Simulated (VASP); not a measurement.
# SnTe (Fm-3m) in VASP: further runs

SnTe is run at these levels: r2SCAN; tasks: single point.

Program: VASP 6.6.1. These are calculated values, not measurements. Logs are shortened: lines on timing, memory, paths and dates and some standing lists are left out, and cuts for length are marked.

## Step 1: The cell of the first run

Symmetry: Fm-3m, No. 225, cubic system. Conventional cell: a = 6.374 Å, b = 6.374 Å, c = 6.374 Å, α = 90.00°, β = 90.00°, γ = 90.00°. Sn (site symmetry m-3m) has 6 Te at 3.19 Å within 4.2 Å. Te (site symmetry m-3m) has 6 Sn at 3.19 Å within 4.2 Å.

## Step 2: Single point, r2SCAN

File POSCAR:

```
SnTe
1.0
    0.0000000000      3.1868852979      3.1868852979
    3.1868852979      0.0000000000      3.1868852979
    3.1868852979      3.1868852979      0.0000000000
Sn Te
1 1
Direct
    0.0000000000      0.0000000000      0.0000000000
    0.5000000000      0.5000000000      0.5000000000
```

File INCAR.step1:

```
SYSTEM = SnTe
PREC = Accurate ; ENCUT = 550
ISMEAR = -5 ; SIGMA = 0.1
LREAL = .False. ; LASPH = .True.
NELM = 120 ; NBANDS = 17
GGA = PE ; ALGO = Normal
EDIFF = 1E-5 ; LWAVE = .True.
LCHARG = .False. ; GGA_COMPAT = .False.
```

File INCAR.step2:

```
SYSTEM = SnTe
PREC = Accurate ; ENCUT = 550
EDIFF = 1E-6 ; ISMEAR = -5
SIGMA = 0.1 ; LREAL = .False.
LASPH = .True. ; NELM = 120
ALGO = Normal ; ISIF = 2
LWAVE = .False. ; LCHARG = .False.
METAGGA = R2SCAN ; LMIXTAU = .True.
NBANDS = 17 ; ISTART = 1
GGA_COMPAT = .False.
```

File KPOINTS:

```
Automatic mesh
0
Gamma
  5 5 5
  0 0 0
```

Potentials or basis: VASP PAW PBE potentials, release 64 (Sn_d, Te).

Launch:

```bash
$ cat potpaw_PBE.64/Sn_d/POTCAR potpaw_PBE.64/Te/POTCAR > POTCAR
$ cp INCAR.step1 INCAR
$ mpirun -np 1 vasp_std > vasp.out
$ cp INCAR.step2 INCAR
$ mpirun -np 1 vasp_std > vasp.out
```

OUTCAR:

```text
SYSTEM = SnTe
   PREC = Accurate
   ENCUT = 550
   EDIFF = 1E-6
   ISMEAR = -5
   LREAL = .False.
   LASPH = .True.
   NELM = 120
   ISIF = 2
   METAGGA = R2SCAN
   ISTART = 1

 ion  position               nearest neighbor table
   1  0.000  0.000  0.000-   2 3.19   2 3.19   2 3.19   2 3.19   2 3.19   2 3.19
   2  0.500  0.500  0.500-   1 3.19   1 3.19   1 3.19   1 3.19   1 3.19   1 3.19

  LATTYP: Found a face centered cubic cell.
 ALAT       =     6.3737705958

  Lattice vectors:

 A1 = (   0.0000000000,   3.1868852979,   3.1868852979)
 A2 = (   3.1868852979,   0.0000000000,   3.1868852979)
 A3 = (   3.1868852979,   3.1868852979,   0.0000000000)

Analysis of symmetry for initial positions (statically):
=====================================================================
 Subroutine PRICEL returns:
 Original cell was already a primitive cell.

 Routine SETGRP: Setting up the symmetry group for a
 face centered cubic supercell.

 Subroutine GETGRP returns: Found 48 space group operations
 (whereof 48 operations were pure point group operations)
 out of a pool of 48 trial point group operations.

The static configuration has the point symmetry O_h .

Analysis of symmetry for dynamics (positions and initial velocities):
=====================================================================
 Subroutine PRICEL returns:
 Original cell was already a primitive cell.

 Routine SETGRP: Setting up the symmetry group for a
 face centered cubic supercell.

 Subroutine GETGRP returns: Found 48 space group operations
 (whereof 48 operations were pure point group operations)
 out of a pool of 48 trial point group operations.

The dynamic configuration has the point symmetry O_h .

 Subroutine INISYM returns: Found 48 space group operations
 (whereof 48 operations are pure point group operations),
 and found     1 'primitive' translations

----------------------------------------------------------------------------------------

                                     Primitive cell

  volume of cell :      64.7335

  direct lattice vectors                    reciprocal lattice vectors
     0.000000000  3.186885298  3.186885298    -0.156893002  0.156893002  0.156893002
     3.186885298  0.000000000  3.186885298     0.156893002 -0.156893002  0.156893002
     3.186885298  3.186885298  0.000000000     0.156893002  0.156893002 -0.156893002

  length of vectors
     4.506936410  4.506936410  4.506936410     0.271746650  0.271746650  0.271746650

  position of ions in fractional coordinates (direct lattice)
     0.000000000  0.000000000  0.000000000
     0.500000000  0.500000000  0.500000000

  ion indices of the primitive-cell ions
   primitive index   ion index
                 1           1
                 2           2

----------------------------------------------------------------------------------------

 KPOINTS: Automatic mesh

Automatic generation of k-mesh.
 Grid dimensions read from file:
 generate k-points for:    5    5    5

 Generating k-lattice:

  Cartesian coordinates                     Fractional coordinates (reciprocal lattice)
    -0.031378600  0.031378600  0.031378600     0.200000000  0.000000000  0.000000000
     0.031378600 -0.031378600  0.031378600     0.000000000  0.200000000  0.000000000
     0.031378600  0.031378600 -0.031378600     0.000000000  0.000000000  0.200000000

  Length of vectors
     0.054349330  0.054349330  0.054349330

  Shift w.r.t. Gamma in fractional coordinates (k-lattice)
     0.000000000  0.000000000  0.000000000

 TETIRR: Found     24 inequivalent tetrahedra from      750

 Subroutine IBZKPT returns following result:
 ===========================================

 Found     10 irreducible k-points:

 Following reciprocal coordinates:
            Coordinates               Weight
  0.000000  0.000000  0.000000      1.000000
  0.200000  0.000000  0.000000      8.000000
  0.400000  0.000000  0.000000      8.000000
  0.200000  0.200000  0.000000      6.000000
  0.400000  0.200000  0.000000     24.000000
 -0.400000  0.200000  0.000000     24.000000
 -0.200000  0.200000  0.000000     12.000000
  0.400000  0.400000  0.000000      6.000000
 -0.400000  0.400000  0.000000     12.000000
 -0.400000  0.400000  0.200000     24.000000
   k-points           NKPTS =     10   k-points in BZ     NKDIM =     10   number of bands    NBANDS=     17
   number of dos      NEDOS =    301   number of ions     NIONS =      2
   total plane-waves  NPLWV =  46656
   dimension x,y,z NGX =    36 NGY =   36 NGZ =   36
   dimension x,y,z NGXF=    72 NGYF=   72 NGZF=   72
   ions per type =               1   1
   NGX,Y,Z   is equivalent  to a cutoff of  13.28, 13.28, 13.28 a.u.
   NGXF,Y,Z  is equivalent  to a cutoff of  26.56, 26.56, 26.56 a.u.
 SYSTEM =  SnTe
   PREC   = accura    normal or accurate (medium, high low for compatibility)
   ISTART =      1    job   : 0-new  1-cont  2-samecut
   ICHARG =      0    charge: 1-file 2-atom 10-const
   ISPIN  =      1    spin polarized calculation?
   LNONCOLLINEAR =      F non collinear calculations
   LSORBIT =      F    spin-orbit coupling
   LASPH  =      T    aspherical Exc in radial PAW
   ENCUT  =  550.0 eV  40.42 Ry    6.36 a.u.   8.62  8.62  8.62*2*pi/ulx,y,z
   NELM   =    120;   NELMIN=  2; NELMDL=  0     # of ELM steps
   EDIFF  = 0.1E-05   stopping-criterion for ELM
   LREAL  =      F    real-space projection
   EDIFFG = 0.1E-04   stopping-criterion for IOM
   NSW    =      0    number of steps for IOM
   IBRION =     -1    ionic relax: 0-MD 1-quasi-New 2-CG
   NFREE  =      0    steps in history (QN), initial steepest desc. (CG)
   ISIF   =      2    stress and relaxation
   ISYM   =      2    0-nonsym 1-usesym 2-fastsym
   POTIM  = 0.5000    time-step for ionic-motion
   TEBEG  =    0.0;   TEEND  =   0.0 temperature during run
   PSTRESS=    0.0 pullay stress
   NELECT =      20.0000    total number of electrons
   NUPDOWN=      -1.0000    fix difference up-down
   EMIN   =  10.00;   EMAX   =-10.00  energy-range for DOS
   EFERMI =   0.00;   METHOD = LEGACY
   ISMEAR =    -5;   SIGMA  =   0.10  broadening in eV -4-tet -1-fermi 0-gaus
   EFERMI_NEDOS =   21; number of points for ismear=-14 and -15
   IALGO  =     38    algorithm
   IMIX   =      4    mixing-type and parameters
     AMIX     =   0.40;   BMIX     =  1.00
     AMIX_MAG =   1.60;   BMIX_MAG =  1.00
  volume/ion in A,a.u.               =      32.37       218.42
  Fermi-wavevector in a.u.,A,eV,Ry     =   1.106730  2.091417 16.665117  1.224852
  Thomas-Fermi vector in A             =   2.243235
   LORBIT       =      0    0 simple, 1 ext, 2 COOP (PROOUT), +10 PAW based schemes
   METAGGA = R2SCAN    functional components
   LHFCALC =     F    Hartree Fock is set to
   AEXX    =    0.0000 exact exchange contribution
   IVDW    =     0    specifies the selected vdW correction
   LEPSILON=     F    determine dielectric tensor
   LRPA    =     F    only Hartree local field effects (RPA)
 non-spin polarized calculation
 Fermi weights with tetrahedron method with Bloechl corrections
  energy-cutoff  :      550.00
  volume of cell :       64.73
 maximum number of plane-waves:      1917
   NGX = 17   NGY = 17   NGZ = 17

 number of electron      20.0000002 magnetization

 Free energy of the ion-electron system (eV)
  ---------------------------------------------------
  ext. energy  EPLUGINS =         0.00000000
  ---------------------------------------------------
  free energy    TOTEN  =       -50.68543776 eV

  energy without entropy =      -50.68543776  energy(sigma->0) =      -50.68543776

 E-fermi :   6.2867     XC(G=0):  -9.9080

 val. band max:        6.2038779893   @ k =   0.4000   0.0000   0.0000
 cond. band min:       7.1462551795   @ k =   0.4000   0.0000   0.0000
 fundamental gap:      0.9423771902
 Fermi energy:         6.2866712243

 k-point     1 :       0.0000    0.0000    0.0000
  band No.  band energies     occupation
      1     -16.1662      2.00000
      2     -16.1662      2.00000
      3     -16.1572      2.00000
      4     -16.1572      2.00000
      5     -16.1572      2.00000
      6      -6.6518      2.00000
[... 9 lines left out ...]
     16      11.6197      0.00000
     17      13.6124      0.00000

 k-point     2 :       0.2000    0.0000    0.0000
  band No.  band energies     occupation
      1     -16.1676      2.00000
      2     -16.1676      2.00000
      3     -16.1566      2.00000
      4     -16.1553      2.00000
      5     -16.1553      2.00000
      6      -6.3216      2.00000
[... 9 lines left out ...]
     16      12.4164      0.00000
     17      15.7547      0.00000

 k-point     3 :       0.4000    0.0000    0.0000
  band No.  band energies     occupation
      1     -16.1705      2.00000
      2     -16.1705      2.00000
      3     -16.1558      2.00000
      4     -16.1517      2.00000
      5     -16.1517      2.00000
      6      -5.5655      2.00000
[... 9 lines left out ...]
     16      14.5668      0.00000
     17      16.8368      0.00000

 k-point     4 :       0.2000    0.2000    0.0000
  band No.  band energies     occupation
      1     -16.1714      2.00000
      2     -16.1647      2.00000
      3     -16.1583      2.00000
      4     -16.1539      2.00000
      5     -16.1539      2.00000
      6      -6.2153      2.00000
[... 9 lines left out ...]
     16      13.5799      0.00000
     17      14.0788      0.00000

 k-point     5 :       0.4000    0.2000    0.0000
  band No.  band energies     occupation
      1     -16.1749      2.00000
      2     -16.1659      2.00000
      3     -16.1574      2.00000
      4     -16.1516      2.00000
      5     -16.1507      2.00000
      6      -5.5954      2.00000
[... 9 lines left out ...]
     16      15.5956      0.00000
     17      16.5017      0.00000

 k-point     6 :      -0.4000    0.2000    0.0000
  band No.  band energies     occupation
      1     -16.1736      2.00000
      2     -16.1691      2.00000
      3     -16.1545      2.00000
      4     -16.1521      2.00000
      5     -16.1506      2.00000
      6      -5.2397      2.00000
[... 9 lines left out ...]
     16      14.5564      0.00000
     17      17.4280      0.00000

 k-point     7 :      -0.2000    0.2000    0.0000
  band No.  band energies     occupation
      1     -16.1699      2.00000
      2     -16.1691      2.00000
      3     -16.1557      2.00000
      4     -16.1537      2.00000
      5     -16.1526      2.00000
      6      -5.8355      2.00000
[... 9 lines left out ...]
     16      14.9492      0.00000
     17      15.3977      0.00000

 k-point     8 :       0.4000    0.4000    0.0000
  band No.  band energies     occupation
      1     -16.1813      2.00000
      2     -16.1623      2.00000
      3     -16.1602      2.00000
      4     -16.1484      2.00000
      5     -16.1484      2.00000
      6      -5.2843      2.00000
[... 9 lines left out ...]
     16      16.5900      0.00000
     17      17.4922      0.00000

 k-point     9 :      -0.4000    0.4000    0.0000
  band No.  band energies     occupation
      1     -16.1802      2.00000
      2     -16.1643      2.00000
      3     -16.1582      2.00000
      4     -16.1491      2.00000
      5     -16.1483      2.00000
      6      -5.0427      2.00000
[... 9 lines left out ...]
     16      15.8994      0.00000
     17      17.5818      0.00000

 k-point    10 :      -0.4000    0.4000    0.2000
  band No.  band energies     occupation
      1     -16.1771      2.00000
      2     -16.1665      2.00000
      3     -16.1559      2.00000
      4     -16.1520      2.00000
      5     -16.1484      2.00000
      6      -5.1285      2.00000
[... 9 lines left out ...]
     16      16.5578      0.00000
     17      16.5595      0.00000

------------------------ aborting loop because EDIFF is reached ----------------------------------------

  FORCE on cell =-STRESS in cart. coord.  units (eV):
  Direction    XX          YY          ZZ          XY          YZ          ZX
  --------------------------------------------------------------------------------------
  -------------------------------------------------------------------------------------
  Total       -0.0034579     -0.0034579     -0.0034579      0.0000000      0.0000000     -0.0000000
  in kB       -0.0855845     -0.0855845     -0.0855845      0.0000000      0.0000000     -0.0000000
  external PRESSURE =      -0.0855845 kB  Pullay stress =       0.0000000 kB

 VOLUME and BASIS-vectors are now :
 -----------------------------------------------------------------------------
  energy-cutoff  :      550.00
  volume of cell :       64.73
      direct lattice vectors                 reciprocal lattice vectors
     0.000000000  3.186885298  3.186885298    -0.156893002  0.156893002  0.156893002
     3.186885298  0.000000000  3.186885298     0.156893002 -0.156893002  0.156893002
     3.186885298  3.186885298  0.000000000     0.156893002  0.156893002 -0.156893002

 POSITION                                       TOTAL-FORCE (eV/Angst)
 -----------------------------------------------------------------------------------
      0.00000      0.00000      0.00000         0.000000      0.000000      0.000000
      3.18689      3.18689      3.18689        -0.000000     -0.000000     -0.000000
 -----------------------------------------------------------------------------------
    total drift:                               -0.000000      0.000000      0.000000

  FREE ENERGIE OF THE ION-ELECTRON SYSTEM (eV)
  ---------------------------------------------------
  free  energy   TOTEN  =       -50.6854377567 eV

  energy  without entropy=      -50.6854377567  energy(sigma->0) =      -50.68543776
```

It took 50 s on 1 thread of Intel Xeon (Emerald Rapids), shared host; peak memory 0.21 GiB.

What came out:

```yaml
Free_energy: -50.6854 eV
Pressure: 0.0 GPa
```

Levels at points of the mesh, in eV from the Fermi level:
```csv
k point,band 7,band 8,band 9,band 10,band 11,band 12,band 13,band 14
"(0.00, 0.00, 0.00)",-4.58,-2.09,-2.09,-2.09,3.66,3.66,3.66,5.33
```

Caveat: this odd mesh misses L, so gap, dielectric constants and Born charges aren't listed; the PAW data sets were made with another functional, which shifts forces and pressure a little; spin-orbit coupling is left out, which moves the levels of the heavy elements.

[end of part 1 of 2]
